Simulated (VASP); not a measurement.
Wanted: the native input for a VASP 6.6.1 run.

| Item | Value |
| --- | --- |
| Task | single point |
| Functional | PBE |
| Potentials or basis | VASP PAW PBE potentials, release 64 (O, C, H) |
| Cutoff | 520 eV |
| k mesh | 1 × 1 × 1 |
| Occupations | fermi-dirac, width 0.02 eV |
| Spin | no spin polarisation |
| Dipole correction | no |
| Further INCAR settings | LREAL = Auto; ALGO = Normal; EDIFF = 1e-06; NBANDS = 70 |

The structure of H2CO lies in POSCAR:

```
H2CO
1.0
    7.8729940000      0.0000000000      0.0000000000
    0.0000000000      7.8729940000      0.0000000000
    0.0000000000      0.0000000000      7.8729940000
O C H
8 8 16
Direct
    1.0827647017      0.5813925427      0.9509978034
    0.4828531560      0.2144927330     -0.0448495198
    0.7092219301     -0.0541344246      0.3080530736
    1.0617307723      0.6389945172      0.4517849245
    0.5875528420      0.8034300547      0.8787635301
    0.9135152396      1.0230796569      0.8085742222
    0.4675095650      0.5011562310      0.4893563999
    0.1833609933      1.0968000230      0.3234347695
    0.9316277899      0.5895851057      0.9450026254
    0.3765784656      0.3177190279     -0.0759177512
    0.7624926426      0.0222913926      0.1877557636
    1.0431990676      0.4943989542      0.4037091861
    0.5785473735      0.8626578402      0.7356032533
    0.9636994516      0.9480129161      0.6795127749
    0.5481396277      0.5246288769      0.3639784306
    0.2758162905      0.9923543699      0.2599138269
    0.8684497918      0.5842504135      0.8278807275
    0.8451041624      0.5881879244      1.0746356469
    0.4231935144      0.4481522531     -0.1245523622
    0.2352091212      0.3026929780     -0.0353232836
    0.8598507760      0.1251493396      0.2027437084
    0.7214409156      0.0107709977      0.0555189042
    1.1408366372      0.3888101528      0.4246160990
    0.9326058168      0.4579579255      0.3169823323
    0.5852792470      0.9957838149      0.7031759455
    0.5730348581      0.7813037835      0.6210597900
    0.9359844552      0.8140994392      0.6369368502
    1.0579837861      0.9939039710      0.5738350620
    0.5926207997      0.6561544439      0.3131464345
    0.5849998107      0.4127146547      0.2849868805
    0.3744826936      0.9252896674      0.3321608018
    0.2761338317      0.9753087580      0.1142259222
```

The input as run:

INCAR

```
SYSTEM = H2CO
PREC = Accurate ; ENCUT = 520
EDIFF = 1E-6 ; ISMEAR = -1
SIGMA = 0.02 ; LREAL = Auto
LASPH = .True. ; NELM = 100
ALGO = Normal ; ISIF = 2
LWAVE = .False. ; LCHARG = .True.
GGA = PE ; LELF = .True.
LVHAR = .True. ; NBANDS = 70
```

KPOINTS

```
regular mesh
0
Gamma
  1 1 1
  0 0 0
```

Potentials or basis: VASP PAW PBE potentials, release 64 (O, C, H).

Launch:

```sh
$ cat potpaw_PBE.64/O/POTCAR potpaw_PBE.64/C/POTCAR potpaw_PBE.64/H/POTCAR > POTCAR
$ mpirun -np 1 vasp_gam > vasp.out
```

It gave:

```json
{
  "Pressure": "0.5 GPa",
  "Largest force": "3.779 eV/Å",
  "Band gap on the k mesh": "2.86 eV"
}
```

Caveat: the k points lie up to 0.80 Å⁻¹ apart.

Run time: 68 s on 1 thread of Intel(R) Xeon(R) Platinum 8488C (Sapphire Rapids) (shared host), peak memory 0.45 GiB.
